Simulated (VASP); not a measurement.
# CuAu (P4/mmm) in VASP: further runs

Runs on CuAu. Level: PBE. Tasks: single point, relaxation of cell and atoms.

Everything below comes from runs of VASP 6.6.1. Logs are shortened: lines on timing, memory, paths and dates and some standing lists are left out, and cuts for length are marked.

## 1. The cell of the first run

Symmetry: P4/mmm, No. 123, tetragonal system. The conventional cell has a = 2.800 Å, b = 2.800 Å, c = 3.670 Å, α = 90.00°, β = 90.00°, γ = 90.00°. Within 3.7 Å of Cu (site symmetry 4/mmm) lie 8 Au at 2.70 Å and 6 Cu at 2.80 to 3.67 Å. Au (site symmetry 4/mmm) has 8 Cu at 2.70 Å and 6 Au at 2.80 to 3.67 Å within 3.7 Å.

## 2. Single point, PBE

Contents of INCAR:

```
SYSTEM = CuAu
PREC = Accurate ; ENCUT = 520
EDIFF = 1E-7 ; ISMEAR = 0
SIGMA = 0.1 ; LREAL = .FALSE.
LASPH = .TRUE. ; NELM = 100
ALGO = Normal ; ISIF = 2
LWAVE = .FALSE. ; LCHARG = .TRUE.
GGA = PE ; LELF = .TRUE.
LVHAR = .TRUE. ; NBANDS = 18
```

Contents of KPOINTS:

```
Automatic mesh
0
G
  6 6 6
  0 0 0
```

Contents of POSCAR:

```
CuAu
1.0
    2.8000000000      0.0000000000      0.0000000000
    0.0000000000      2.8000000000      0.0000000000
    0.0000000000      0.0000000000      3.6700000000
Cu Au
1 1
Direct
    0.5000000000      0.5000000000      0.5000000000
    0.0000000000      0.0000000000      0.0000000000
```

Potentials or basis: VASP PAW PBE potentials, release 64 (Cu, Au).

The run is started by

```
cat potpaw_PBE.64/Cu/POTCAR potpaw_PBE.64/Au/POTCAR > POTCAR
mpirun -np 1 vasp_std > vasp.out
```

OUTCAR:

```text
SYSTEM = CuAu
   PREC = Accurate
   ENCUT = 520
   EDIFF = 1E-7
   ISMEAR = 0
   LREAL = .FALSE.
   LASPH = .TRUE.
   NELM = 100
   ISIF = 2
   GGA = PE

 ion  position               nearest neighbor table
   1  0.500  0.500  0.500-   2 2.70   2 2.70   2 2.70   2 2.70   2 2.70   2 2.70   2 2.70   2 2.70

   2  0.000  0.000  0.000-   1 2.70   1 2.70   1 2.70   1 2.70   1 2.70   1 2.70   1 2.70   1 2.70

  LATTYP: Found a simple tetragonal cell.
 ALAT       =     2.8000000000
 C/A-ratio  =     1.3107142857

  Lattice vectors:

 A1 = (   2.8000000000,   0.0000000000,   0.0000000000)
 A2 = (   0.0000000000,   2.8000000000,   0.0000000000)
 A3 = (   0.0000000000,   0.0000000000,   3.6700000000)

Analysis of symmetry for initial positions (statically):
=====================================================================
 Subroutine PRICEL returns:
 Original cell was already a primitive cell.

 Routine SETGRP: Setting up the symmetry group for a
 simple tetragonal supercell.

 Subroutine GETGRP returns: Found 16 space group operations
 (whereof 16 operations were pure point group operations)
 out of a pool of 16 trial point group operations.

The static configuration has the point symmetry D_4h.

Analysis of symmetry for dynamics (positions and initial velocities):
=====================================================================
 Subroutine PRICEL returns:
 Original cell was already a primitive cell.

 Routine SETGRP: Setting up the symmetry group for a
 simple tetragonal supercell.

 Subroutine GETGRP returns: Found 16 space group operations
 (whereof 16 operations were pure point group operations)
 out of a pool of 16 trial point group operations.

The dynamic configuration has the point symmetry D_4h.

 Subroutine INISYM returns: Found 16 space group operations
 (whereof 16 operations are pure point group operations),
 and found     1 'primitive' translations

----------------------------------------------------------------------------------------

                                     Primitive cell

  volume of cell :      28.7728

  direct lattice vectors                    reciprocal lattice vectors
     2.800000000  0.000000000  0.000000000     0.357142857  0.000000000  0.000000000
     0.000000000  2.800000000  0.000000000     0.000000000  0.357142857  0.000000000
     0.000000000  0.000000000  3.670000000     0.000000000  0.000000000  0.272479564

  length of vectors
[... 81 lines left out ...]
   NELM   =    100;   NELMIN=  2; NELMDL= -5     # of ELM steps
   EDIFF  = 0.1E-06   stopping-criterion for ELM
   LREAL  =      F    real-space projection
   EDIFFG = 0.1E-05   stopping-criterion for IOM
   NSW    =      0    number of steps for IOM
   IBRION =     -1    ionic relax: 0-MD 1-quasi-New 2-CG
   NFREE  =      0    steps in history (QN), initial steepest desc. (CG)
   ISIF   =      2    stress and relaxation
   ISYM   =      2    0-nonsym 1-usesym 2-fastsym
   POTIM  = 0.5000    time-step for ionic-motion
   TEBEG  =    0.0;   TEEND  =   0.0 temperature during run
   PSTRESS=    0.0 pullay stress
   NELECT =      22.0000    total number of electrons
   NUPDOWN=      -1.0000    fix difference up-down
   EMIN   =  10.00;   EMAX   =-10.00  energy-range for DOS
   EFERMI =   0.00;   METHOD = LEGACY
   ISMEAR =     0;   SIGMA  =   0.10  broadening in eV -4-tet -1-fermi 0-gaus
   EFERMI_NEDOS =   21; number of points for ismear=-14 and -15
   IALGO  =     38    algorithm
   IMIX   =      4    mixing-type and parameters
     AMIX     =   0.40;   BMIX     =  1.00
     AMIX_MAG =   1.60;   BMIX_MAG =  1.00
  volume/ion in A,a.u.               =      14.39        97.08
  Fermi-wavevector in a.u.,A,eV,Ry     =   1.497000  2.828919 30.490762  2.241008
  Thomas-Fermi vector in A             =   2.608944
   LORBIT       =      0    0 simple, 1 ext, 2 COOP (PROOUT), +10 PAW based schemes
   GGA     = PE    functional components
   LHFCALC =     F    Hartree Fock is set to
   AEXX    =    0.0000 exact exchange contribution
   IVDW    =     0    specifies the selected vdW correction
   LEPSILON=     F    determine dielectric tensor
   LRPA    =     F    only Hartree local field effects (RPA)
 non-spin polarized calculation
 Gauss-broadening in eV      SIGMA  =   0.10
  energy-cutoff  :      520.00
  volume of cell :       28.77
 maximum number of plane-waves:       800
 NGX is ok and might be reduce to    24

 number of electron      22.0000009 magnetization

 Free energy of the ion-electron system (eV)
  ---------------------------------------------------
  ext. energy  EPLUGINS =         0.00000000
  ---------------------------------------------------
  free energy    TOTEN  =        -6.99196914 eV

  energy without entropy =       -6.98688652  energy(sigma->0) =       -6.98942783

 E-fermi :   8.9581     XC(G=0): -12.7323

 val. band max:        8.9577707859   @ k =   0.5000   0.3333   0.0000
 cond. band min:       9.0375062971   @ k =   0.5000   0.1667   0.1667
 fundamental gap:      0.0797355112
 Fermi energy:         8.9580825002

 k-point     1 :       0.0000    0.0000    0.0000
  band No.  band energies     occupation
      1      -0.9729      2.00000
      2       2.2130      2.00000
      3       2.3699      2.00000
      4       4.8019      2.00000
      5       4.8019      2.00000
      6       5.8840      2.00000
[... 481 lines left out ...]
      5       4.9271      2.00000
      6       6.1188      2.00000
[... 10 lines left out ...]
     17      25.7703      0.00000
     18      26.0412      0.00000

 [... further k-points ...]

------------------------ aborting loop because EDIFF is reached ----------------------------------------

  FORCE on cell =-STRESS in cart. coord.  units (eV):
  Direction    XX          YY          ZZ          XY          YZ          ZX
  --------------------------------------------------------------------------------------
  -------------------------------------------------------------------------------------
  Total        1.5026123      1.5026123      0.9026175      0.0000000      0.0000000      0.0000000
  in kB       83.6710842     83.6710842     50.2611229      0.0000000      0.0000000      0.0000000
  external PRESSURE =      72.5344305 kB  Pullay stress =       0.0000000 kB

 VOLUME and BASIS-vectors are now :
 -----------------------------------------------------------------------------
  energy-cutoff  :      520.00
  volume of cell :       28.77
      direct lattice vectors                 reciprocal lattice vectors
     2.800000000  0.000000000  0.000000000     0.357142857  0.000000000  0.000000000
     0.000000000  2.800000000  0.000000000     0.000000000  0.357142857  0.000000000
     0.000000000  0.000000000  3.670000000     0.000000000  0.000000000  0.272479564

 POSITION                                       TOTAL-FORCE (eV/Angst)
 -----------------------------------------------------------------------------------
      1.40000      1.40000      1.83500         0.000000      0.000000      0.000000
      0.00000      0.00000      0.00000         0.000000      0.000000      0.000000
 -----------------------------------------------------------------------------------
    total drift:                                0.000000      0.000000     -0.000000

  FREE ENERGIE OF THE ION-ELECTRON SYSTEM (eV)
  ---------------------------------------------------
  free  energy   TOTEN  =        -6.9919691369 eV

  energy  without entropy=       -6.9868865224  energy(sigma->0) =       -6.98942783
```

It took 9.7 s on 1 thread of Intel Xeon 6975P-C (Granite Rapids), shared host; peak memory 0.15 GiB.

Results:

- Free energy: -6.9920 eV
- Pressure: 7.3 GPa
- Band gap on the k mesh: zero (bands 11 and 12 overlap by 7.41 eV)

Stress tensor (GPa, compression positive):
```
8.37 0.00 0.00
0.00 8.37 0.00
0.00 0.00 5.03
```

Caveat: the k points lie up to 0.37 Å⁻¹ apart, too coarse for converged energies and pressures of a metal; spin-orbit coupling is left out, which moves the levels of the heavy elements.

## 3. Relaxation of cell and atoms, PBE

Contents of INCAR:

```
SYSTEM = CuAu
  PREC = Accurate
  ENCUT = 600
  EDIFF = 1E-7
  ISMEAR = 0
  SIGMA = 0.1
  LREAL = .False.
  LASPH = .True.
  NELM = 80
  ALGO = Normal
  ISIF = 3
  LWAVE = .False.
  LCHARG = .False.
  GGA = PE
  IBRION = 2
  NSW = 90
  EDIFFG = -0.04
```

Contents of KPOINTS:

```
regular mesh
0
Gamma
  6 6 6
  0 0 0
```

POSCAR is that of step 2.

Potentials or basis: VASP PAW PBE potentials, release 64 (Cu, Au).

The run is started by

```
cat potpaw_PBE.64/Cu/POTCAR potpaw_PBE.64/Au/POTCAR > POTCAR
mpirun -np 1 vasp_std > vasp.out
```

Wall time 89 s (1 thread of Intel Xeon 6975P-C (Granite Rapids), shared host); peak memory 0.17 GiB.

The run converged. Its results:

```yaml
Free_energy: -7.0742 eV
Relaxed_volume: 14.98 Å³/atom
Relaxed_cell: a = 3.114 Å, b = 3.114 Å, c = 3.091 Å, α = 90.00°, β = 90.00°, γ = 90.00°
Space_group_after_relaxing_to_0.1_Å: Pm-3m (No. 221)
Energy_gained_by_relaxing: 41.1 meV/atom
Ionic_steps: 15
Pressure_after_relaxing: -0.3 GPa
Band_gap_on_the_k_mesh: zero (bands 11 and 12 overlap by 6.08 eV)
```

Stress tensor (GPa, compression positive):
```
-0.32  0.00  0.00
 0.00 -0.32  0.00
 0.00  0.00 -0.14
```

The path:
```tsv
step	energy change (eV)	largest force (eV/Å)	pressure (GPa)	volume (Å³)
1	0.0000	0.0000	7.35	28.77
2	-0.0084	0.0000	-5.66	31.61
3	-0.0331	0.0000	-0.39	30.23
4	-0.0331	0.0000	-0.17	30.20
5	-0.0371	0.0000	-0.16	30.19
6	-0.0465	0.0000	-0.06	30.12
7	-0.0627	0.0000	0.62	29.92
8	-0.0742	0.0000	3.67	29.20
9	-0.0760	0.0000	3.13	29.30
10	-0.0779	0.0000	1.65	29.58
11	-0.0780	0.0000	1.93	29.53
12	-0.0790	0.0000	1.64	29.58
13	-0.0812	0.0000	0.85	29.74
14	-0.0820	0.0000	-0.63	30.04
15	-0.0822	0.0000	-0.26	29.97
```

Final structure:
```cif
data_structure
_symmetry_space_group_name_H-M 'P 1'
_symmetry_Int_Tables_number 1
_cell_length_a 3.1140
_cell_length_b 3.1140
_cell_length_c 3.0907
_cell_angle_alpha 90.000
_cell_angle_beta 90.000
_cell_angle_gamma 90.000
_cell_volume 29.97
loop_
_atom_site_label
_atom_site_type_symbol
_atom_site_fract_x
_atom_site_fract_y
_atom_site_fract_z
_atom_site_occupancy
Cu1 Cu 0.50000 0.50000 0.50000 1
Au1 Au 0.00000 0.00000 0.00000 1
```

Levels at points of the mesh, in eV from the Fermi level:
```tsv
k point	band 7	band 8	band 9	band 10	band 11	band 12	band 13	band 14	band 15
(0.00, 0.00, 0.00)	-2.22	-2.18	-1.59	-1.59	-1.58	6.72	6.72	6.96	11.73
(0.50, 0.00, 0.00)	-2.98	-2.61	-2.59	-2.27	-1.60	-1.56	12.59	12.91	13.14
(0.50, 0.50, 0.00)	-2.18	-1.98	-1.38	-1.38	-0.63	-0.63	2.66	4.95	13.25
(0.00, 0.00, 0.50)	-2.97	-2.61	-2.61	-2.27	-1.51	-1.49	12.55	12.98	12.98
(0.50, 0.00, 0.50)	-2.16	-1.97	-1.38	-1.38	-0.59	-0.58	2.74	5.02	13.07
(0.50, 0.50, 0.50)	-2.50	-2.46	-1.96	-1.96	4.52	4.69	5.60	5.64	5.64
```

Caveat: the k points lie up to 0.34 Å⁻¹ apart in the final cell, too coarse for converged energies and pressures of a metal; a cell axis changed by over 15 % at a fixed basis, so the end point is rough; spin-orbit coupling is left out, which moves the levels of the heavy elements.

The gap in the log of VASP goes by the Fermi energy; the results here count the filled bands.